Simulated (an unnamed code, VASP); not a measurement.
# One calculation of Ti2Ge6Mo, two programs

```
CELL_PARAMETERS angstrom
0.00000 4.24238 7.14226
2.37172 0.00000 7.14226
2.37172 4.24238 0.00000
ATOMIC_POSITIONS crystal
Ti 0.66969 0.66969 0.33031
Ti 0.33031 0.33031 0.66969
Ge 0.00189 0.32648 0.67352
Ge 0.33787 0.66212 0.33787
Ge 0.67352 0.99811 0.00189
Ge 0.32648 0.00189 0.99811
Ge 0.66212 0.33787 0.66212
Ge 0.99811 0.67352 0.32648
Mo 0.00000 0.00000 0.00000
```

Alike in both runs: functional PBE; k mesh 10 × 10 × 10; occupations gaussian, width 0.1 eV; no spin polarisation.

The unnamed code relaxed the structure, and its values are those at the end. VASP's run is a single point on that final structure, the one shown.

|  | VASP | unnamed code |
| --- | --- | --- |
| version | VASP 6.6.1 | unnamed code |
| potentials or method | VASP PAW PBE potentials, release 64 (Ti_sv, Ge_d, Mo_sv) | scalar-relativistic, plane waves, PAW |
| plane-wave cutoff (eV) | 500 | 420 |
| valence electrons in the cell | 122 | 122 |

```tsv
	VASP	unnamed code	unnamed code less VASP
gap on the k mesh at the Fermi level (eV)	none	none	-
pressure (GPa)	0.1	0.0	-0.06
```

A gap of «none» marks a metal or a gap that the smearing closes. With one functional, cell and mesh, what is left measures potentials, basis and numerics.

How long it took:

|  | unnamed code | VASP |
| --- | --- | --- |
| wall time | 70 s | not given |
| run on | 4 threads | 4 cores (one MPI rank each) |
| processor | Arm Neoverse V2 | Intel Xeon Platinum 8259CL (Skylake/Cascade Lake) |
| launch command | `dft run input.yaml --threads 4 --pin off --max-ram 8192MiB --backend cpu --events-out ev --progress --plain --runs-dir out` | `mpirun -np 4 vasp_std > vasp.out` |

Each time is that of a single run on a host shared with other jobs, which can slow it. The unnamed code's time covers its whole relaxation, of 2 steps. The unnamed code was a development build.
